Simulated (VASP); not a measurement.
Input of a VASP 6.6.1 run:

The input POSCAR:

```
K
1.0
    2.6749977442      2.6749977442      2.6749977442
   -2.6749977442      2.6749977442      2.6749977442
   -2.6749977442     -2.6749977442      2.6749977442
K
1
Direct
    0.0000000000      0.0000000000      0.0000000000
```

Contents of INCAR.step1:

```
PREC = Accurate ; ENCUT = 550
ISMEAR = 0 ; SIGMA = 0.1
LREAL = F ; LASPH = T
NELM = 120 ; NBANDS = 10
GGA = PE ; ALGO = Normal
EDIFF = 1E-5 ; LWAVE = T
LCHARG = F ; GGA_COMPAT = F
```

The input INCAR.step2:

```
PREC = Accurate ; ENCUT = 550
EDIFF = 1E-6 ; ISMEAR = 0
SIGMA = 0.1 ; LREAL = F
LASPH = T ; NELM = 120
ALGO = Normal ; ISIF = 2
LWAVE = F ; LCHARG = F
METAGGA = R2SCAN ; LMIXTAU = T
NBANDS = 10 ; ISTART = 1
GGA_COMPAT = F
```

File KPOINTS:

```
Automatic mesh
0
Gamma
  6 6 6
```

Potentials or basis: VASP PAW PBE potentials, release 64 (K_sv).

The run is started by

```sh
$ cat potpaw_PBE.64/K_sv/POTCAR > POTCAR
$ cp INCAR.step1 INCAR
$ mpirun -np 1 vasp_std > vasp.out
$ cp INCAR.step2 INCAR
$ mpirun -np 1 vasp_std > vasp.out
```

Problem. Predict the band gap on the k mesh.

Solution. Zero (an odd number of electrons rules out a gap without spin polarisation).

Problem. Predict the pressure.

Solution. 0.0 GPa.

Caveat: the PAW data sets were made with another functional, which shifts forces and pressure a little.

The r2SCAN single point behind this took 64 s (wall time) on one MPI rank of Intel Xeon 8481C. The host was shared with other jobs, which can slow a run.
